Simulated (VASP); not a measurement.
# CdTe in VASP: further runs

Runs on CdTe. Level: PBE+D3(BJ). Tasks: single point.

Everything below comes from runs of VASP 6.6.1. Logs are shortened: lines on timing, memory, paths and dates and some standing lists are left out, and cuts for length are marked.

### 1 The cell of the first run

The cell holds a slab with vacuum, 4 atoms: a = 4.680 Å, b = 4.680 Å, c = 18.560 Å, α = 90.00°, β = 90.00°, γ = 120.00°.

### 2 Single point, PBE+D3(BJ) (layers slid over each other)

INCAR reads:

```
  ALGO = Normal
  DIPOL = 0.5 0.5 0.390
  EDIFF = 1E-6
  ENCUT = 400
  GGA = PE
  GGA_COMPAT = False
  IDIPOL = 3
  ISIF = 2
  ISMEAR = 0
  IVDW = 12
  LASPH = True
  LCHARG = False
  LDIPOL = True
  LREAL = False
  LWAVE = False
  NBANDS = 26
  NELM = 120
  NELMDL = -8
  PREC = Accurate
  SIGMA = 0.05
```

KPOINTS reads:

```
k-points
0
Gamma
  6 6 1
```

POSCAR reads:

```
CdTe
1.0
    4.6795460501      0.0000000000      0.0000000000
   -2.3397730250      4.0526057576      0.0000000000
    0.0000000000      0.0000000000     18.5599064158
Cd Te
2 2
Direct
    0.3333333333      0.6666666667      0.2710117764
    0.8888888889      0.7777777778      0.5366355946
    0.6666666667      0.3333333333      0.2424581191
    0.5555555556      1.1111111111      0.5080819373
```

Potentials or basis: VASP PAW PBE potentials, release 64 (Cd, Te).

On the command line:

```bash
> cat potpaw_PBE.64/Cd/POTCAR potpaw_PBE.64/Te/POTCAR > POTCAR
> mpirun -np 1 vasp_std > vasp.out
```

OUTCAR:

```text
EDIFF = 1E-6
   ENCUT = 400
   GGA = PE
   ISIF = 2
   ISMEAR = 0
   IVDW = 12
   LASPH = True
   LREAL = False
   NELM = 120
   NELMDL = -8
   PREC = Accurate
 IVDW          = 12

 ion  position               nearest neighbor table
   1  0.333  0.667  0.271-   3 2.75   3 2.75   3 2.75
   2  0.889  0.778  0.537-   4 2.75   4 2.75   4 2.75
   3  0.667  0.333  0.242-   1 2.75   1 2.75   1 2.75
   4  0.556  0.111  0.508-   2 2.75   2 2.75   2 2.75

  LATTYP: Found a hexagonal cell.
 ALAT       =     4.6795460501
 C/A-ratio  =     3.9661766798

  Lattice vectors:

 A1 = (   4.6795460501,   0.0000000000,   0.0000000000)
 A2 = (  -2.3397730250,   4.0526057576,   0.0000000000)
 A3 = (   0.0000000000,   0.0000000000,  18.5599064158)

Analysis of symmetry for initial positions (statically):
=====================================================================
 Subroutine PRICEL returns:
 Original cell was already a primitive cell.

 Routine SETGRP: Setting up the symmetry group for a
 hexagonal supercell.

 Subroutine GETGRP returns: Found  2 space group operations
 (whereof  2 operations were pure point group operations)
 out of a pool of 24 trial point group operations.

The static configuration has the point symmetry C_1h.

Analysis of symmetry for dynamics (positions and initial velocities):
=====================================================================
 Subroutine PRICEL returns:
 Original cell was already a primitive cell.

 Routine SETGRP: Setting up the symmetry group for a
 hexagonal supercell.

 Subroutine GETGRP returns: Found  2 space group operations
 (whereof  2 operations were pure point group operations)
 out of a pool of 24 trial point group operations.

The dynamic configuration has the point symmetry C_1h.

 Subroutine INISYM returns: Found  2 space group operations
 (whereof  2 operations are pure point group operations),
 and found     1 'primitive' translations

----------------------------------------------------------------------------------------

                                     Primitive cell

  volume of cell :     351.9767

  direct lattice vectors                    reciprocal lattice vectors
     4.679546050  0.000000000  0.000000000     0.213695942  0.123377409  0.000000000
    -2.339773025  4.052605758  0.000000000     0.000000000  0.246754819  0.000000000
     0.000000000  0.000000000 18.559906416     0.000000000  0.000000000  0.053879582

  length of vectors
     4.679546050  4.679546050 18.559906416     0.246754819  0.246754819  0.053879582

  position of ions in fractional coordinates (direct lattice)
     0.333333333  0.666666667  0.271011776
     0.888888889  0.777777778  0.536635595
     0.666666667  0.333333333  0.242458119
     0.555555556  0.111111111  0.508081937

  ion indices of the primitive-cell ions
   primitive index   ion index
                 1           1
                 2           2
                 3           3
                 4           4

----------------------------------------------------------------------------------------

 KPOINTS: k-points

Automatic generation of k-mesh.
 Grid dimensions read from file:
 generate k-points for:    6    6    1

 Generating k-lattice:

  Cartesian coordinates                     Fractional coordinates (reciprocal lattice)
     0.035615990  0.020562902  0.000000000     0.166666667  0.000000000  0.000000000
     0.000000000  0.041125803  0.000000000     0.000000000  0.166666667  0.000000000
     0.000000000  0.000000000  0.053879582     0.000000000  0.000000000  1.000000000

  Length of vectors
     0.041125803  0.041125803  0.053879582

  Shift w.r.t. Gamma in fractional coordinates (k-lattice)
     0.000000000  0.000000000  0.000000000

 Subroutine IBZKPT returns following result:
 ===========================================

 Found     13 irreducible k-points:

 Following reciprocal coordinates:
            Coordinates               Weight
  0.000000  0.000000  0.000000      1.000000
  0.166667  0.000000  0.000000      4.000000
  0.000000  0.166667  0.000000      2.000000
  0.333333 -0.000000  0.000000      4.000000
  0.000000  0.333333  0.000000      2.000000
  0.500000 -0.000000  0.000000      2.000000
  0.000000  0.500000  0.000000      1.000000
  0.166667  0.166667  0.000000      4.000000
 -0.333333  0.166667  0.000000      2.000000
  0.333333  0.166667  0.000000      4.000000
 -0.166667  0.500000  0.000000      4.000000
  0.500000  0.333333  0.000000      4.000000
  0.333333  0.333333  0.000000      2.000000
   k-points           NKPTS =     13   k-points in BZ     NKDIM =     13   number of bands    NBANDS=     26
   number of dos      NEDOS =    301   number of ions     NIONS =      4
   total plane-waves  NPLWV = 129024
   dimension x,y,z NGX =    32 NGY =   32 NGZ =  126
   dimension x,y,z NGXF=    64 NGYF=   64 NGZF=  252
   ions per type =               2   2
   NGX,Y,Z   is equivalent  to a cutoff of  11.37, 11.37, 11.29 a.u.
   NGXF,Y,Z  is equivalent  to a cutoff of  22.74, 22.74, 22.57 a.u.
 SYSTEM =  unknown system
   PREC   = accura    normal or accurate (medium, high low for compatibility)
   ISTART =      0    job   : 0-new  1-cont  2-samecut
   ICHARG =      2    charge: 1-file 2-atom 10-const
   ISPIN  =      1    spin polarized calculation?
   LNONCOLLINEAR =      F non collinear calculations
   LSORBIT =      F    spin-orbit coupling
   LASPH  =      T    aspherical Exc in radial PAW
   ENCUT  =  400.0 eV  29.40 Ry    5.42 a.u.   7.63  7.63 30.27*2*pi/ulx,y,z
   NELM   =    120;   NELMIN=  2; NELMDL= -8     # of ELM steps
   EDIFF  = 0.1E-05   stopping-criterion for ELM
   LREAL  =      F    real-space projection
   EDIFFG = 0.1E-04   stopping-criterion for IOM
   NSW    =      0    number of steps for IOM
   IBRION =     -1    ionic relax: 0-MD 1-quasi-New 2-CG
   NFREE  =      0    steps in history (QN), initial steepest desc. (CG)
   ISIF   =      2    stress and relaxation
   ISYM   =      2    0-nonsym 1-usesym 2-fastsym
   POTIM  = 0.5000    time-step for ionic-motion
   TEBEG  =    0.0;   TEEND  =   0.0 temperature during run
   PSTRESS=    0.0 pullay stress
   NELECT =      36.0000    total number of electrons
   NUPDOWN=      -1.0000    fix difference up-down
   EMIN   =  10.00;   EMAX   =-10.00  energy-range for DOS
   EFERMI =   0.00;   METHOD = LEGACY
   ISMEAR =     0;   SIGMA  =   0.05  broadening in eV -4-tet -1-fermi 0-gaus
   EFERMI_NEDOS =   21; number of points for ismear=-14 and -15
   IALGO  =     38    algorithm
   IMIX   =      4    mixing-type and parameters
     AMIX     =   0.40;   BMIX     =  1.00
     AMIX_MAG =   1.60;   BMIX_MAG =  1.00
  volume/ion in A,a.u.               =      87.99       593.81
  Fermi-wavevector in a.u.,A,eV,Ry     =   0.765604  1.446782  7.975055  0.586150
  Thomas-Fermi vector in A             =   1.865761
   LORBIT       =      0    0 simple, 1 ext, 2 COOP (PROOUT), +10 PAW based schemes
   GGA     = PE    functional components
   LHFCALC =     F    Hartree Fock is set to
   AEXX    =    0.0000 exact exchange contribution
   IVDW    =    12    specifies the selected vdW correction
   LEPSILON=     F    determine dielectric tensor
   LRPA    =     F    only Hartree local field effects (RPA)
 non-spin polarized calculation
 Gauss-broadening in eV      SIGMA  =   0.05
  energy-cutoff  :      400.00
  volume of cell :      351.98
 maximum number of plane-waves:      6421
 NGX is ok and might be reduce to    32
   NGX = 15   NGY = 15   NGZ = 61

 number of electron      35.9999999 magnetization

 dipolmoment           0.000000      0.000000     -0.155581 electrons x Angstroem

 Free energy of the ion-electron system (eV)
  ---------------------------------------------------
  ext. energy  EPLUGINS =         0.00000000
  ---------------------------------------------------
  free energy    TOTEN  =        -8.62214041 eV

  energy without entropy =       -8.62214041  energy(sigma->0) =       -8.62214041

 E-fermi :  -1.9236     XC(G=0):  -4.1489

 val. band max:       -2.1840712034   @ k =   0.0000   0.0000   0.0000
 cond. band min:      -1.6298273818   @ k =   0.0000   0.0000   0.0000
 fundamental gap:      0.5542438216
 Fermi energy:        -1.9235892065

 k-point     1 :       0.0000    0.0000    0.0000
  band No.  band energies     occupation
      1     -13.2899      2.00000
      2     -12.5477      2.00000
      3     -10.9408      2.00000
      4     -10.9405      2.00000
      5     -10.6777      2.00000
      6     -10.6769      2.00000
[... 18 lines left out ...]
     25       2.8031      0.00000
     26       3.1854      0.00000

 k-point     2 :       0.1667    0.0000    0.0000
  band No.  band energies     occupation
      1     -13.2186      2.00000
      2     -12.4765      2.00000
      3     -10.9105      2.00000
      4     -10.9073      2.00000
      5     -10.6894      2.00000
      6     -10.6779      2.00000
[... 18 lines left out ...]
     25       3.0467      0.00000
     26       3.1437      0.00000

 k-point     3 :       0.0000    0.1667    0.0000
  band No.  band energies     occupation
      1     -13.2186      2.00000
      2     -12.4766      2.00000
      3     -10.9107      2.00000
      4     -10.9072      2.00000
      5     -10.6900      2.00000
      6     -10.6773      2.00000
[... 18 lines left out ...]
     25       3.0237      0.00000
     26       3.1407      0.00000

 k-point     4 :       0.3333   -0.0000    0.0000
  band No.  band energies     occupation
      1     -13.0782      2.00000
      2     -12.3363      2.00000
      3     -10.8497      2.00000
      4     -10.8240      2.00000
      5     -10.7078      2.00000
      6     -10.6765      2.00000
[... 18 lines left out ...]
     25       3.8798      0.00000
     26       4.2036      0.00000

 k-point     5 :       0.0000    0.3333    0.0000
  band No.  band energies     occupation
      1     -13.0780      2.00000
      2     -12.3365      2.00000
      3     -10.8501      2.00000
      4     -10.8241      2.00000
      5     -10.7084      2.00000
      6     -10.6759      2.00000
[... 18 lines left out ...]
     25       3.8589      0.00000
     26       4.3949      0.00000

 k-point     6 :       0.5000   -0.0000    0.0000
  band No.  band energies     occupation
      1     -13.0102      2.00000
      2     -12.2685      2.00000
      3     -10.8201      2.00000
      4     -10.7843      2.00000
      5     -10.7101      2.00000
      6     -10.6737      2.00000
[... 18 lines left out ...]
     25       4.5157      0.00000
     26       4.7975      0.00000

 k-point     7 :       0.0000    0.5000    0.0000
  band No.  band energies     occupation
      1     -13.0099      2.00000
      2     -12.2687      2.00000
      3     -10.8205      2.00000
      4     -10.7845      2.00000
      5     -10.7106      2.00000
      6     -10.6730      2.00000
[... 18 lines left out ...]
     25       4.3523      0.00000
     26       4.9026      0.00000

 k-point     8 :       0.1667    0.1667    0.0000
  band No.  band energies     occupation
      1     -13.1128      2.00000
      2     -12.3711      2.00000
      3     -10.8750      2.00000
      4     -10.8381      2.00000
      5     -10.7042      2.00000
      6     -10.6781      2.00000
[... 18 lines left out ...]
     25       3.1156      0.00000
     26       3.7695      0.00000

 k-point     9 :      -0.3333    0.1667    0.0000
  band No.  band energies     occupation
      1     -13.1129      2.00000
      2     -12.3710      2.00000
      3     -10.8754      2.00000
      4     -10.8374      2.00000
      5     -10.7036      2.00000
      6     -10.6788      2.00000
[... 18 lines left out ...]
     25       3.1625      0.00000
     26       3.7962      0.00000

 k-point    10 :       0.3333    0.1667    0.0000
  band No.  band energies     occupation
      1     -13.0103      2.00000
      2     -12.2687      2.00000
      3     -10.8260      2.00000
      4     -10.7845      2.00000
      5     -10.7122      2.00000
      6     -10.6799      2.00000
[... 18 lines left out ...]
     25       3.9032      0.00000
     26       4.2864      0.00000

 k-point    11 :      -0.1667    0.5000    0.0000
  band No.  band energies     occupation
      1     -13.0102      2.00000
      2     -12.2688      2.00000
      3     -10.8263      2.00000
      4     -10.7846      2.00000
      5     -10.7125      2.00000
      6     -10.6795      2.00000
[... 18 lines left out ...]
     25       3.9556      0.00000
     26       4.2400      0.00000

 k-point    12 :       0.5000    0.3333    0.0000
  band No.  band energies     occupation
      1     -13.0103      2.00000
      2     -12.2686      2.00000
      3     -10.8264      2.00000
      4     -10.7840      2.00000
      5     -10.7119      2.00000
      6     -10.6802      2.00000
[... 18 lines left out ...]
     25       4.0303      0.00000
     26       4.2180      0.00000

 k-point    13 :       0.3333    0.3333    0.0000
  band No.  band energies     occupation
      1     -12.9773      2.00000
      2     -12.2359      2.00000
      3     -10.8049      2.00000
      4     -10.7785      2.00000
      5     -10.7117      2.00000
      6     -10.6900      2.00000
[... 18 lines left out ...]
     25       3.7728      0.00000
     26       4.4743      0.00000

------------------------ aborting loop because EDIFF is reached ----------------------------------------

 vacuum level on the upper side and lower side of the slab       (xc-potential included)        -0.903         0.518

 Edisp (eV)   -0.75818

 E8    (eV) :    -0.3473

  FORCE on cell =-STRESS in cart. coord.  units (eV):
  Direction    XX          YY          ZZ          XY          YZ          ZX
  --------------------------------------------------------------------------------------
  -------------------------------------------------------------------------------------
  Total      -0.26443    -0.25232    -0.72092    -0.00000    -0.10540    -0.00000
  in kB      -1.20368    -1.14855    -3.28157    -0.00000    -0.47976    -0.00000
  external pressure =       -1.88 kB  Pullay stress =        0.00 kB

 VOLUME and BASIS-vectors are now :
 -----------------------------------------------------------------------------
  energy-cutoff  :      400.00
  volume of cell :      351.98
      direct lattice vectors                 reciprocal lattice vectors
     4.679546050  0.000000000  0.000000000     0.213695942  0.123377409  0.000000000
    -2.339773025  4.052605758  0.000000000     0.000000000  0.246754819  0.000000000
     0.000000000  0.000000000 18.559906416     0.000000000  0.000000000  0.053879582

 POSITION                                       TOTAL-FORCE (eV/Angst)
 -----------------------------------------------------------------------------------
     -0.00000      2.70174      5.02995         0.000000      0.005138      0.085961
      2.33977      3.15203      9.95991         0.000000      0.006356     -0.014110
      2.33977      1.35087      4.50000         0.000000      0.017840      0.012744
      2.33977      0.45029      9.42995        -0.000000     -0.029334     -0.084595
 -----------------------------------------------------------------------------------
    total drift:                               -0.000000     -0.000425      0.000117

  FREE ENERGIE OF THE ION-ELECTRON SYSTEM (eV)
  ---------------------------------------------------
  free  energy   TOTEN  =        -9.3803158906 eV

  energy  without entropy=       -9.3803158906  energy(sigma->0) =       -9.38031589

 vacuum level on the upper side and lower side of the slab         1.946         3.423
```

Run time: 3 min. Hardware: 1 thread of Intel Xeon 8481C, shared host; peak memory 0.39 GiB.

Results:

```yaml
Free_energy: -9.3803 eV
Largest_force: 0.090 eV/Å
Band_gap_on_the_k_mesh: 0.55 eV
Dispersion_energy_per_atom: -0.190 eV
```

Forces in eV/Å, atoms in the order of the input:
```
Cd   0.000  0.005  0.086
Cd   0.000  0.006 -0.014
Te   0.000  0.018  0.013
Te   0.000 -0.029 -0.085
```

Caveat: the cell differs from its parent crystal (layers slid over each other); semilocal functionals underestimate gaps, and a narrow one can read as zero; spin-orbit coupling is left out, which moves the levels of the heavy elements.

(Continued in part 2 of 2.)
